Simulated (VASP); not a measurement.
B33N32 (a cell with a defect): single point with PBEsol

System: B33N32 (a cell with a defect).

```
B N
1.0
     7.21159    0.00000    0.00000
     0.00000    7.21159    0.00000
     0.00000    0.00000    7.21159
B N
33 32
Cartesian
  0.0027 0.0080 0.0000
  0.0032 0.0084 3.6030
  0.0028 3.6143 0.0001
  0.0041 3.6150 3.6065
  3.6057 0.0084 0.0005
  3.6094 0.0090 3.6067
  3.6092 3.6150 0.0013
  3.6092 2.8441 3.6068
  1.7960 1.8103 0.0034
  1.7341 1.7380 3.5859
  1.7964 5.4175 7.2084
  1.7373 5.4920 3.6206
  5.4210 1.8116 7.2080
  5.4839 1.7380 3.6236
  5.4208 5.4175 0.0055
  5.4817 5.4911 3.5880
  1.7861 0.0024 1.7834
  1.7883 0.0139 5.4272
  1.7860 3.6079 1.7832
  1.7863 3.6224 5.4291
  5.4299 0.0140 1.7856
  5.4306 0.0042 5.4279
  5.4318 3.6225 1.7836
  5.4324 3.6079 5.4296
  0.0061 1.8104 1.7932
  7.2108 1.8115 5.4183
  7.2111 5.4175 1.7937
  0.0081 5.4175 5.4181
  3.5887 1.7380 1.7314
  3.6263 1.7380 5.4812
  3.6233 5.4920 1.7347
  3.5907 5.4911 5.4791
  3.6077 4.3657 3.6055
  0.9024 0.9156 0.8997
  0.8824 0.8959 4.5157
  0.9045 4.5151 0.9018
  0.9124 4.5177 4.5041
  4.5184 0.8959 0.8796
  4.5252 0.8892 4.5224
  4.5069 4.5177 0.9097
  4.5771 4.6612 4.5743
  2.7139 2.7162 0.9087
  2.6432 2.5674 4.5766
  2.7040 6.3377 0.8790
  2.6974 6.3458 4.5226
  6.3172 2.7183 0.9018
  6.3113 2.7164 4.5053
  6.3188 6.3174 0.9006
  6.3392 6.3371 4.5167
  2.6965 0.8884 2.6937
  2.7044 0.8961 6.3378
  2.6442 4.6688 2.6413
  2.7146 4.5173 6.3088
  6.3405 0.8961 2.7016
  6.3191 0.9160 6.3163
  6.3115 4.5173 2.7119
  6.3173 4.5155 6.3145
  0.9115 2.7163 2.7111
  0.9045 2.7183 6.3144
  0.8816 6.3377 2.7012
  0.9033 6.3173 6.3161
  4.5791 2.5676 2.6406
  4.5080 2.7165 6.3085
  4.5253 6.3459 2.6947
  4.5195 6.3371 6.3366
```

```yaml
Program: VASP 6.6.1
Task: single point
Functional: PBEsol
Potentials_or_basis: VASP PAW PBE potentials, release 64 (B, N)
Cutoff: 520 eV
k_mesh: 1 × 1 × 1, shifted
Occupations: fermi-dirac, width 0.05 eV
Spin: collinear spin
Dipole_correction: no
Charge: 2
Further_INCAR_settings: LREAL = Auto; ALGO = Normal; EDIFF = 1e-07; NBANDS = 172; ISYM = 0; NELECT = 257.0
```

| Quantity | Value |
| --- | --- |
| Largest force | 0.204 eV/Å |
| Net moment | 1.00 μB per cell |
| Site moments | B -0.00, +0.01, +0.00, +0.24 (each value once); N +0.00, +0.01, -0.00, +0.06, +0.07 (each value once) μB |
| Valence electrons inside the program's atomic spheres | B 2.04, 2.10, 2.03, 2.31, 2.06, 2.05, 2.01 (each value once); N 3.97, 3.99, 3.96, 3.98, 4.00 (each value once) |

Forces in eV/Å, atoms in the order of the input:
```
B    0.046  0.060  0.045
B    0.046  0.051  0.192
B    0.053  0.061  0.052
B    0.037  0.049  0.051
B    0.193  0.051  0.044
B    0.049  0.050  0.049
B    0.052  0.049  0.038
B    0.014  0.018  0.008
B    0.049  0.087  0.065
B    0.047  0.034  0.101
B    0.052  0.052  0.035
B    0.029  0.053  0.145
B    0.048  0.043  0.058
B    0.037  0.071  0.085
B    0.051  0.070  0.024
B    0.046  0.041  0.108
B    0.069  0.078  0.069
B    0.028  0.059  0.046
B    0.048  0.063  0.048
B    0.055  0.038  0.046
B    0.047  0.059  0.028
B    0.055  0.024  0.055
B    0.044  0.038  0.057
B    0.017  0.055  0.017
B    0.065  0.086  0.049
B    0.059  0.042  0.048
B    0.036  0.052  0.053
B    0.024  0.070  0.052
B    0.101  0.034  0.048
B    0.085  0.070  0.037
B    0.148  0.053  0.027
B    0.110  0.041  0.045
B    0.137  0.061  0.133
N   -0.052 -0.061 -0.052
N   -0.062 -0.055 -0.083
N   -0.050 -0.047 -0.050
N   -0.049 -0.052 -0.054
N   -0.084 -0.054 -0.062
N   -0.048 -0.057 -0.047
N   -0.055 -0.052 -0.048
N   -0.110 -0.007 -0.107
N   -0.054 -0.043 -0.056
N   -0.081 -0.030  0.012
N   -0.124 -0.058 -0.042
N   -0.057 -0.060 -0.071
N   -0.050 -0.061 -0.046
N   -0.044 -0.062 -0.066
N   -0.047 -0.055 -0.047
N   -0.034 -0.053 -0.124
N   -0.058 -0.063 -0.057
N   -0.109 -0.062 -0.060
N   -0.092 -0.123 -0.088
N   -0.064 -0.055 -0.063
N   -0.060 -0.060 -0.109
N   -0.051 -0.049 -0.051
N   -0.064 -0.055 -0.064
N   -0.038 -0.065 -0.038
N   -0.057 -0.044 -0.052
N   -0.047 -0.061 -0.049
N   -0.040 -0.058 -0.122
N   -0.047 -0.054 -0.047
N    0.013 -0.032 -0.080
N   -0.067 -0.062 -0.043
N   -0.071 -0.061 -0.057
N   -0.125 -0.053 -0.035
```

Levels at points of the mesh, in eV from the Fermi level:
Spin up:
```
           k point  band 125  band 126  band 127  band 128  band 129  band 130  band 131  band 132  band 133  band 134
(0.25, 0.25, 0.25)     -2.39     -2.37     -1.65     -1.57     -0.42      2.41      2.42      4.05      4.81      4.89
```
Spin down:
| k point | band 126 | band 127 | band 128 | band 129 | band 130 | band 131 |
| --- | --- | --- | --- | --- | --- | --- |
| (0.25, 0.25, 0.25) | -2.36 | -1.64 | -1.55 | 0.42 | 2.56 | 2.56 |

Wall time 23 min on 1 thread of Intel(R) Xeon(R) Platinum 8124M CPU @ 3.00GHz (Skylake/Cascade Lake), on a shared host, peak memory 0.71 GiB.

Caveat: the cell carries a net charge on a neutralising background, which shifts energy and pressure; the cell is charged against a uniform background, so pressure and absolute levels hang on convention; the PAW data sets were made with another functional, which shifts forces and pressure a little.
